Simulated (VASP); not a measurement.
**Si: single point with PBE**

Si, a slab with vacuum:

```
Si
1.0
     3.81300    0.00000    0.00000
    -1.90650    3.30215    0.00000
     0.00000    0.00000   28.00000
Si
2
Cartesian
  0.0000 2.2014 14.5000
  1.9065 1.1007 13.5000
```

```yaml
Program: VASP 6.6.1
Task: single point
Functional: PBE
Potentials_or_basis: VASP PAW PBE potentials, release 64 (Si)
Cutoff: 520 eV
k_mesh: 15 × 15 × 1
Occupations: gaussian, width 0.1 eV
Spin: no spin polarisation
Dipole_correction: yes
Further_INCAR_settings: ALGO = Normal; EDIFF = 1e-06; NBANDS = 11
```

```
Largest force          : 2.026 eV/Å
Band gap on the k mesh : zero (bands 4 and 5 overlap by 0.58 eV)
```

Forces on the atoms (eV/Å):
```
Si   0.000  0.000 -2.026
Si   0.000  0.000  2.026
```

Levels at points of the mesh, in eV from the Fermi level:
```
           k point  band 2  band 3  band 4  band 5  band 6  band 7
(0.00, 0.00, 0.00)   -3.77    0.24    0.24    1.13    3.13    3.89
```

Run time: 68 s on 1 thread of AMD EPYC 9R45 96-Core Processor (Zen 5) (shared host), peak memory 0.41 GiB.
